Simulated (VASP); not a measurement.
# Li2Cd (Fd-3m) in VASP: notebook

Li2Cd is run at these levels: PBE; tasks: single point, relaxation of cell and atoms.

All numbers are computed with VASP 6.6.1; they aren't measurements. Logs are shortened: lines on timing, memory, paths and dates and some standing lists are left out, and cuts for length are marked.

**1. The cell of the first run**

Symmetry: Fd-3m, No. 227, cubic system. The conventional cell has a = 7.820 Å, b = 7.820 Å, c = 7.820 Å, α = 90.00°, β = 90.00°, γ = 90.00°. Li (site symmetry -3m) has 6 Li at 2.76 Å and 6 Cd at 3.24 Å within 3.6 Å. Cd (site symmetry -43m) has 12 Li at 3.24 Å and 4 Cd at 3.39 Å within 4.3 Å.

The cell was generated, and may not be a known phase.

**2. Single point, PBE**

Input file INCAR:

```
SYSTEM = Li2Cd
PREC = Accurate ; ENCUT = 520
EDIFF = 1E-6 ; ISMEAR = 0
SIGMA = 0.1 ; LREAL = .False.
LASPH = .True. ; NELM = 60
ALGO = Normal ; ISIF = 2
LWAVE = .False. ; LCHARG = .True.
GGA = PE ; LELF = .True.
LVHAR = .True. ; NBANDS = 27
```

Input file KPOINTS:

```
Automatic mesh
0
Gamma
  4 4 4
  0 0 0
```

Input file POSCAR:

```
Li2Cd
1.0
    0.0000000000      3.9099803300      3.9099803300
    3.9099803300      0.0000000000      3.9099803300
    3.9099803300      3.9099803300      0.0000000000
Li Cd
4 2
Direct
    0.6250000000      0.6250000000      0.6250000000
    0.1250000000      0.6250000000      0.6250000000
    0.6250000000      0.6250000000      0.1250000000
    0.6250000000      0.1250000000      0.6250000000
    0.0000000000      0.0000000000      0.0000000000
    0.2500000000      0.2500000000      0.2500000000
```

Potentials or basis: VASP PAW PBE potentials, release 64 (Li_sv, Cd).

Launch:

```bash
$ cat potpaw_PBE.64/Li_sv/POTCAR potpaw_PBE.64/Cd/POTCAR > POTCAR
$ mpirun -np 1 vasp_std > vasp.out
```

OUTCAR:

```text
SYSTEM = Li2Cd
   PREC = Accurate
   ENCUT = 520
   EDIFF = 1E-6
   ISMEAR = 0
   LREAL = .False.
   LASPH = .True.
   NELM = 60
   ISIF = 2
   GGA = PE

 ion  position               nearest neighbor table
   1  0.625  0.625  0.625-
   2  0.125  0.625  0.625-
   3  0.625  0.625  0.125-
   4  0.625  0.125  0.625-
   5  0.000  0.000  0.000-   6 3.39   6 3.39   6 3.39   6 3.39
   6  0.250  0.250  0.250-   5 3.39   5 3.39   5 3.39   5 3.39

  LATTYP: Found a face centered cubic cell.
 ALAT       =     7.8199606600

  Lattice vectors:

 A1 = (   0.0000000000,   3.9099803300,   3.9099803300)
 A2 = (   3.9099803300,   0.0000000000,   3.9099803300)
 A3 = (   3.9099803300,   3.9099803300,   0.0000000000)

Analysis of symmetry for initial positions (statically):
=====================================================================
 Subroutine PRICEL returns:
 Original cell was already a primitive cell.

 Routine SETGRP: Setting up the symmetry group for a
 face centered cubic supercell.

 Subroutine GETGRP returns: Found 48 space group operations
 (whereof 24 operations were pure point group operations)
 out of a pool of 48 trial point group operations.

The static configuration has the point symmetry T_d .
 The point group associated with its full space group is O_h .

Analysis of symmetry for dynamics (positions and initial velocities):
=====================================================================
 Subroutine PRICEL returns:
 Original cell was already a primitive cell.

 Routine SETGRP: Setting up the symmetry group for a
 face centered cubic supercell.

 Subroutine GETGRP returns: Found 48 space group operations
 (whereof 24 operations were pure point group operations)
 out of a pool of 48 trial point group operations.

The dynamic configuration has the point symmetry T_d .
 The point group associated with its full space group is O_h .

 Subroutine INISYM returns: Found 48 space group operations
 (whereof 24 operations are pure point group operations),
 and found     1 'primitive' translations

----------------------------------------------------------------------------------------

                                     Primitive cell

  volume of cell :     119.5511

  direct lattice vectors                    reciprocal lattice vectors
     0.000000000  3.909980330  3.909980330    -0.127877881  0.127877881  0.127877881
     3.909980330  0.000000000  3.909980330     0.127877881 -0.127877881  0.127877881
     3.909980330  3.909980330  0.000000000     0.127877881  0.127877881 -0.127877881

  length of vectors
     5.529547211  5.529547211  5.529547211     0.221490987  0.221490987  0.221490987

  position of ions in fractional coordinates (direct lattice)
     0.625000000  0.625000000  0.625000000
     0.125000000  0.625000000  0.625000000
     0.625000000  0.625000000  0.125000000
     0.625000000  0.125000000  0.625000000
     0.000000000  0.000000000  0.000000000
     0.250000000  0.250000000  0.250000000

  ion indices of the primitive-cell ions
   primitive index   ion index
                 1           1
                 2           2
                 3           3
                 4           4
                 5           5
                 6           6

----------------------------------------------------------------------------------------

 KPOINTS: Automatic mesh

Automatic generation of k-mesh.
 Grid dimensions read from file:
 generate k-points for:    4    4    4

 Generating k-lattice:

  Cartesian coordinates                     Fractional coordinates (reciprocal lattice)
    -0.031969470  0.031969470  0.031969470     0.250000000  0.000000000  0.000000000
     0.031969470 -0.031969470  0.031969470     0.000000000  0.250000000  0.000000000
     0.031969470  0.031969470 -0.031969470     0.000000000  0.000000000  0.250000000

  Length of vectors
     0.055372747  0.055372747  0.055372747

  Shift w.r.t. Gamma in fractional coordinates (k-lattice)
     0.000000000  0.000000000  0.000000000

 Subroutine IBZKPT returns following result:
 ===========================================

 Found      8 irreducible k-points:

 Following reciprocal coordinates:
            Coordinates               Weight
  0.000000  0.000000  0.000000      1.000000
  0.250000  0.000000  0.000000      8.000000
  0.500000  0.000000  0.000000      4.000000
  0.250000  0.250000  0.000000      6.000000
  0.500000  0.250000  0.000000     24.000000
 -0.250000  0.250000  0.000000     12.000000
  0.500000  0.500000  0.000000      3.000000
 -0.250000  0.500000  0.250000      6.000000
   k-points           NKPTS =      8   k-points in BZ     NKDIM =      8   number of bands    NBANDS=     27
   number of dos      NEDOS =    301   number of ions     NIONS =      6
   total plane-waves  NPLWV =  74088
   dimension x,y,z NGX =    42 NGY =   42 NGZ =   42
   dimension x,y,z NGXF=    84 NGYF=   84 NGZF=   84
   ions per type =               4   2
   NGX,Y,Z   is equivalent  to a cutoff of  12.63, 12.63, 12.63 a.u.
   NGXF,Y,Z  is equivalent  to a cutoff of  25.25, 25.25, 25.25 a.u.
 SYSTEM =  Li2Cd
   PREC   = accura    normal or accurate (medium, high low for compatibility)
   ISTART =      0    job   : 0-new  1-cont  2-samecut
   ICHARG =      2    charge: 1-file 2-atom 10-const
   ISPIN  =      1    spin polarized calculation?
   LNONCOLLINEAR =      F non collinear calculations
   LSORBIT =      F    spin-orbit coupling
   LASPH  =      T    aspherical Exc in radial PAW
   ENCUT  =  520.0 eV  38.22 Ry    6.18 a.u.  10.28 10.28 10.28*2*pi/ulx,y,z
   NELM   =     60;   NELMIN=  2; NELMDL= -5     # of ELM steps
   EDIFF  = 0.1E-05   stopping-criterion for ELM
   LREAL  =      F    real-space projection
   EDIFFG = 0.1E-04   stopping-criterion for IOM
   NSW    =      0    number of steps for IOM
   IBRION =     -1    ionic relax: 0-MD 1-quasi-New 2-CG
   NFREE  =      0    steps in history (QN), initial steepest desc. (CG)
   ISIF   =      2    stress and relaxation
   ISYM   =      2    0-nonsym 1-usesym 2-fastsym
   POTIM  = 0.5000    time-step for ionic-motion
   TEBEG  =    0.0;   TEEND  =   0.0 temperature during run
   PSTRESS=    0.0 pullay stress
   NELECT =      36.0000    total number of electrons
   NUPDOWN=      -1.0000    fix difference up-down
   EMIN   =  10.00;   EMAX   =-10.00  energy-range for DOS
   EFERMI =   0.00;   METHOD = LEGACY
   ISMEAR =     0;   SIGMA  =   0.10  broadening in eV -4-tet -1-fermi 0-gaus
   EFERMI_NEDOS =   21; number of points for ismear=-14 and -15
   IALGO  =     38    algorithm
   IMIX   =      4    mixing-type and parameters
     AMIX     =   0.40;   BMIX     =  1.00
     AMIX_MAG =   1.60;   BMIX_MAG =  1.00
  volume/ion in A,a.u.               =      19.93       134.46
  Fermi-wavevector in a.u.,A,eV,Ry     =   1.097298  2.073592 16.382258  1.204062
  Thomas-Fermi vector in A             =   2.233655
   LORBIT       =      0    0 simple, 1 ext, 2 COOP (PROOUT), +10 PAW based schemes
   GGA     = PE    functional components
   LHFCALC =     F    Hartree Fock is set to
   AEXX    =    0.0000 exact exchange contribution
   IVDW    =     0    specifies the selected vdW correction
   LEPSILON=     F    determine dielectric tensor
   LRPA    =     F    only Hartree local field effects (RPA)
 non-spin polarized calculation
 Gauss-broadening in eV      SIGMA  =   0.10
  energy-cutoff  :      520.00
  volume of cell :      119.55
 maximum number of plane-waves:      3250
 NGX is ok and might be reduce to    42

 number of electron      35.9999976 magnetization

 Free energy of the ion-electron system (eV)
  ---------------------------------------------------
  ext. energy  EPLUGINS =         0.00000000
  ---------------------------------------------------
  free energy    TOTEN  =        -9.49175731 eV

  energy without entropy =       -9.46579716  energy(sigma->0) =       -9.47877723

 E-fermi :   1.4044     XC(G=0):  -8.6292

 val. band max:        1.2707780924   @ k =   0.5000   0.2500   0.0000
 cond. band min:       1.4126877798   @ k =   0.2500   0.2500   0.0000
 fundamental gap:      0.1419096874
 Fermi energy:         1.4044268104

 k-point     1 :       0.0000    0.0000    0.0000
  band No.  band energies     occupation
      1     -45.0822      2.00000
      2     -45.0453      2.00000
      3     -45.0453      2.00000
      4     -45.0453      2.00000
      5      -7.1909      2.00000
      6      -7.1909      2.00000
[... 19 lines left out ...]
     26       5.2949      0.00000
     27       7.0792      0.00000

 k-point     2 :       0.2500    0.0000    0.0000
  band No.  band energies     occupation
      1     -45.0782      2.00000
      2     -45.0492      2.00000
      3     -45.0453      2.00000
      4     -45.0453      2.00000
      5      -7.2051      2.00000
      6      -7.2051      2.00000
[... 19 lines left out ...]
     26       6.9945      0.00000
     27       8.0796      0.00000

 k-point     3 :       0.5000    0.0000    0.0000
  band No.  band energies     occupation
      1     -45.0729      2.00000
      2     -45.0545      2.00000
      3     -45.0453      2.00000
      4     -45.0453      2.00000
      5      -7.2010      2.00000
      6      -7.2010      2.00000
[... 19 lines left out ...]
     26       7.3823      0.00000
     27       8.3977      0.00000

 k-point     4 :       0.2500    0.2500    0.0000
  band No.  band energies     occupation
      1     -45.0767      2.00000
      2     -45.0507      2.00000
      3     -45.0453      2.00000
      4     -45.0453      2.00000
      5      -7.2180      2.00000
      6      -7.1895      2.00000
[... 19 lines left out ...]
     26       6.6778      0.00000
     27       7.1754      0.00000

 k-point     5 :       0.5000    0.2500    0.0000
  band No.  band energies     occupation
      1     -45.0702      2.00000
      2     -45.0572      2.00000
      3     -45.0454      2.00000
      4     -45.0453      2.00000
      5      -7.2340      2.00000
      6      -7.2062      2.00000
[... 19 lines left out ...]
     26       8.1251      0.00000
     27       8.3611      0.00000

 k-point     6 :      -0.2500    0.2500    0.0000
  band No.  band energies     occupation
      1     -45.0728      2.00000
      2     -45.0545      2.00000
      3     -45.0453      2.00000
      4     -45.0453      2.00000
      5      -7.2241      2.00000
      6      -7.2221      2.00000
[... 19 lines left out ...]
     26       8.0064      0.00000
     27       8.7328      0.00000

 k-point     7 :       0.5000    0.5000    0.0000
  band No.  band energies     occupation
      1     -45.0638      2.00000
      2     -45.0638      2.00000
      3     -45.0453      2.00000
      4     -45.0453      2.00000
      5      -7.2037      2.00000
      6      -7.2037      2.00000
[... 19 lines left out ...]
     26       7.4045      0.00000
     27       8.9676      0.00000

 k-point     8 :      -0.2500    0.5000    0.2500
  band No.  band energies     occupation
      1     -45.0638      2.00000
      2     -45.0637      2.00000
      3     -45.0454      2.00000
      4     -45.0454      2.00000
      5      -7.2347      2.00000
      6      -7.2347      2.00000
[... 19 lines left out ...]
     26       7.5416      0.00000
     27       8.6554      0.00000

------------------------ aborting loop because EDIFF is reached ----------------------------------------

  FORCE on cell =-STRESS in cart. coord.  units (eV):
  Direction    XX          YY          ZZ          XY          YZ          ZX
  --------------------------------------------------------------------------------------
  -------------------------------------------------------------------------------------
  Total       -1.3121321     -1.3121321     -1.3121321     -0.0000000      0.0000000     -0.0000000
  in kB      -17.5846781    -17.5846781    -17.5846781     -0.0000000      0.0000000     -0.0000000
  external PRESSURE =     -17.5846781 kB  Pullay stress =       0.0000000 kB

 VOLUME and BASIS-vectors are now :
 -----------------------------------------------------------------------------
  energy-cutoff  :      520.00
  volume of cell :      119.55
      direct lattice vectors                 reciprocal lattice vectors
     0.000000000  3.909980330  3.909980330    -0.127877881  0.127877881  0.127877881
     3.909980330  0.000000000  3.909980330     0.127877881 -0.127877881  0.127877881
     3.909980330  3.909980330  0.000000000     0.127877881  0.127877881 -0.127877881

 POSITION                                       TOTAL-FORCE (eV/Angst)
 -----------------------------------------------------------------------------------
      4.88748      4.88748      4.88748        -0.000000      0.000000      0.000000
      4.88748      2.93249      2.93249        -0.000000      0.000000      0.000000
      2.93249      2.93249      4.88748        -0.000000      0.000000      0.000000
      2.93249      4.88748      2.93249        -0.000000      0.000000      0.000000
      0.00000      0.00000      0.00000        -0.000000     -0.000000     -0.000000
      1.95499      1.95499      1.95499         0.000000      0.000000      0.000000
 -----------------------------------------------------------------------------------
    total drift:                               -0.000000     -0.000000      0.000000

  FREE ENERGIE OF THE ION-ELECTRON SYSTEM (eV)
  ---------------------------------------------------
  free  energy   TOTEN  =        -9.4917573099 eV

  energy  without entropy=       -9.4657971573  energy(sigma->0) =       -9.47877723
```

Run time: 40 s. Hardware: 1 thread of Intel Xeon Platinum 8259CL at 2.50GHz (Skylake/Cascade Lake), shared host; peak memory 0.25 GiB.

Results:

```yaml
Free_energy: -9.4918 eV
Band_gap_on_the_k_mesh: zero (bands 18 and 19 overlap by 1.27 eV)
```

Caveat: the cutoff is under 1.25 times the usual one of these potentials, so pressure, stress and relaxed cells hold a basis-set (Pulay) error.

**3. Single point, PBE**

This run uses another cell than the first one, of 17.98 Å³/atom.

Input file INCAR:

```
  ALGO = Fast
  EDIFF = 1E-7
  ENCUT = 520
  GGA = PE
  ISIF = 2
  ISMEAR = 0
  LASPH = True
  LCHARG = False
  LREAL = False
  LWAVE = False
  NBANDS = 27
  NELM = 80
  PREC = Accurate
  SIGMA = 0.1
```

Input file KPOINTS:

```
k-points
0
Gamma
  8 8 8
```

Changes to POSCAR since step 2:

```diff
@@ -2,5 +2,5 @@
 1.0
-    0.0000000000      3.9099803300      3.9099803300
-    3.9099803300      0.0000000000      3.9099803300
-    3.9099803300      3.9099803300      0.0000000000
+    0.0000000000      3.7782924321      3.7782924321
+    3.7782924321      0.0000000000      3.7782924321
+    3.7782924321      3.7782924321      0.0000000000
 Li Cd
```

Potentials or basis: VASP PAW PBE potentials, release 64 (Li_sv, Cd).

Launch:

```bash
$ cat potpaw_PBE.64/Li_sv/POTCAR potpaw_PBE.64/Cd/POTCAR > POTCAR
$ mpirun -np 1 vasp_std > vasp.out
```

Wall time 5 min (1 thread of Intel Xeon Platinum 8259CL at 2.50GHz (Skylake/Cascade Lake), shared host); peak memory 0.27 GiB.

It converged, with:

- Free energy: -9.7170 eV
- Band gap on the k mesh: zero (bands 18 and 19 overlap by 1.23 eV)

Levels at points of the mesh, in eV from the Fermi level:
| k point | band 14 | band 15 | band 16 | band 17 | band 18 | band 19 | band 20 | band 21 | band 22 | band 23 |
| --- | --- | --- | --- | --- | --- | --- | --- | --- | --- | --- |
| (0.00, 0.00, 0.00) | -8.25 | -6.24 | -0.23 | 0.83 | 0.83 | 0.83 | 2.12 | 2.12 | 2.12 | 2.88 |
| (0.50, 0.00, 0.00) | -8.23 | -5.00 | -3.56 | 0.00 | 0.00 | 0.33 | 0.95 | 2.08 | 2.08 | 5.16 |
| (0.50, 0.50, 0.00) | -8.21 | -3.98 | -3.98 | -1.14 | -1.14 | -0.40 | -0.40 | 5.73 | 5.74 | 5.96 |

Caveat: the cutoff is under 1.25 times the usual one of these potentials, so pressure, stress and relaxed cells hold a basis-set (Pulay) error.

**4. Single point, PBE**

This run uses another cell than the first one, of 17.98 Å³/atom.

Input file INCAR:

```
SYSTEM = Li2Cd
PREC = Accurate
ENCUT = 520
EDIFF = 1E-6
ISMEAR = 0
SIGMA = 0.1
LREAL = .False.
LASPH = .True.
NELM = 80
ALGO = Fast
ISIF = 2
LWAVE = .False.
LCHARG = .True.
GGA = PE
LELF = .True.
LVHAR = .True.
NBANDS = 27
```

Input file KPOINTS:

```
regular mesh
0
Gamma
  10 10 10
  0 0 0
```

POSCAR is that of step 3.

Launch:

```bash
$ cat potpaw_PBE.64/Li_sv/POTCAR potpaw_PBE.64/Cd/POTCAR > POTCAR
$ mpirun -np 1 vasp_std > vasp.out
```

It took 6.4 min on 1 thread of Intel Xeon Platinum 8259CL at 2.50GHz (Skylake/Cascade Lake), shared host; peak memory 0.3 GiB.

Results (log left out):

| Quantity | Value |
| --- | --- |
| Free energy | -9.7080 eV |
| Band gap on the k mesh | zero (bands 18 and 19 overlap by 1.23 eV) |

Levels at points of the mesh, in eV from the Fermi level:
```csv
k point,band 16,band 17,band 18,band 19,band 20,band 21
"(0.00, 0.00, 0.00)",-0.26,0.80,0.80,0.80,2.09,2.09
"(0.50, 0.00, 0.00)",-3.59,-0.03,-0.03,0.30,0.92,2.06
"(0.50, 0.50, 0.00)",-4.01,-1.17,-1.17,-0.43,-0.43,5.65
```

Caveat: the cutoff is under 1.25 times the usual one of these potentials, so pressure, stress and relaxed cells hold a basis-set (Pulay) error.

**5. Relaxation of cell and atoms, PBE**

This run uses another cell than the first one, of 17.98 Å³/atom.

Input file INCAR:

```
SYSTEM = Li2Cd
  ALGO = Fast
  EDIFF = 1E-6
  EDIFFG = -0.01
  ENCUT = 600
  GGA = PE
  IBRION = 2
  ISIF = 3
  ISMEAR = 0
  LASPH = .True.
  LCHARG = .False.
  LREAL = .False.
  LWAVE = .False.
  NELM = 100
  NSW = 100
  PREC = Accurate
  SIGMA = 0.1
```

Input file KPOINTS:

```
k-points
0
Gamma
  10 10 10
  0 0 0
```

POSCAR is that of step 4.

Launch:

```bash
$ cat potpaw_PBE.64/Li_sv/POTCAR potpaw_PBE.64/Cd/POTCAR > POTCAR
$ mpirun -np 1 vasp_std > vasp.out
```

Run time: 22 min. Hardware: 1 thread of Intel Xeon Platinum 8259CL at 2.50GHz (Skylake/Cascade Lake), shared host; peak memory 0.4 GiB.

Results (log left out):

```
Free energy                           : -9.7071 eV
Relaxed volume                        : 17.91 Å³/atom
Relaxed cell                          : a = 5.337 Å, b = 5.337 Å, c = 5.337 Å, α = 60.00°, β = 60.00°, γ = 60.00°
Space group after relaxing (to 0.1 Å) : Fd-3m (No. 227)
Energy gained by relaxing             : 0.0 meV/atom
Ionic steps                           : 3
Pressure after relaxing               : 0.0 GPa
Band gap on the k mesh                : zero (bands 18 and 19 overlap by 1.23 eV)
```

The path:
```
step  energy change (eV)  largest force (eV/Å)  pressure (GPa)  volume (Å³)
   1              0.0000                0.0000           -0.14       107.87
   2             -0.0002                0.0000           -0.09       107.63
   3             -0.0003                0.0000           -0.05       107.47
```

Final structure:
```
Li Cd
1.0
     0.00000    3.77360    3.77360
     3.77360    0.00000    3.77360
     3.77360    3.77360    0.00000
Li Cd
4 2
Direct
  0.62500 0.62500 0.62500
  0.12500 0.62500 0.62500
  0.62500 0.62500 0.12500
  0.62500 0.12500 0.62500
  0.00000 0.00000 0.00000
  0.25000 0.25000 0.25000
```

Levels at points of the mesh, in eV from the Fermi level:
```csv
k point,band 15,band 16,band 17,band 18,band 19,band 20,band 21,band 22
"(0.00, 0.00, 0.00)",-6.29,-0.26,0.81,0.81,0.81,2.10,2.10,2.10
"(0.50, 0.00, 0.00)",-5.04,-3.60,-0.03,-0.03,0.30,0.93,2.06,2.06
"(0.50, 0.50, 0.00)",-4.01,-4.01,-1.17,-1.17,-0.43,-0.43,5.62,5.62
```

Caveat: the cutoff is under 1.25 times the usual one of these potentials, so pressure, stress and relaxed cells hold a basis-set (Pulay) error.

(Continued in part 2 of 2.)

The gap in the log of VASP goes by the Fermi energy; the results here count the filled bands.